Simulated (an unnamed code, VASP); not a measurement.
**One calculation of Sr3Zn2H, two programs**

```
Sr Zn H
1.0
     3.77818    0.00000    0.00000
     0.00000    3.77818    0.00000
     0.00000    0.00000   11.69209
Sr Zn H
3 2 1
Direct
  0.50000 0.50000 0.16224
  0.50000 0.50000 0.50000
  0.50000 0.50000 0.83776
  0.00000 0.00000 0.33158
  0.00000 0.00000 0.66842
  0.00000 0.00000 0.00000
```

Change from the starting cell: species swapped into the Mg3HgAu2 type (P4/mmm, No. 123).

Alike in both runs: functional PBE; k mesh 10 × 10 × 4; occupations gaussian, width 0.1 eV; no spin polarisation.

The unnamed code relaxed the structure, and its values are those at the end. VASP's run is a single point on that final structure, the one shown.

```csv
,VASP,unnamed code
version,VASP 6.6.1,unnamed code
potentials or method,"VASP PAW PBE potentials, release 64 (Sr_sv, Zn, H)","scalar-relativistic, plane waves, PAW"
plane-wave cutoff (eV),520,420
valence electrons in the cell,55,55
```

|  | VASP | unnamed code | unnamed code less VASP |
| --- | --- | --- | --- |
| gap on the k mesh at the Fermi level (eV) | none | none | - |
| pressure (GPa) | 0.1 | 0.0 | -0.06 |
| rms of the force components (eV/Å) | 0.004 | 0.002 | -0.0016 |

A gap of «none» marks a metal or a gap that the smearing closes. With one functional, cell and mesh, what is left measures potentials, basis and numerics.

Run times:

|  | unnamed code | VASP |
| --- | --- | --- |
| wall time | 86 s | not given |
| run on | 1 thread | 1 core |
| processor | Arm Neoverse V2 | AMD EPYC 9R45 (Zen 5) |
| launch command | `dft run input.yaml --threads 1 --pin off --max-ram 2560MiB --backend cpu --events-out ev --progress --plain --runs-dir out` | `mpirun -np 1 vasp_std > vasp.out` |

Each run was timed once on a shared host, so it is rough. The unnamed code's time covers its whole relaxation, of 4 steps. The unnamed code was a development build. These times show the scale of the cost.
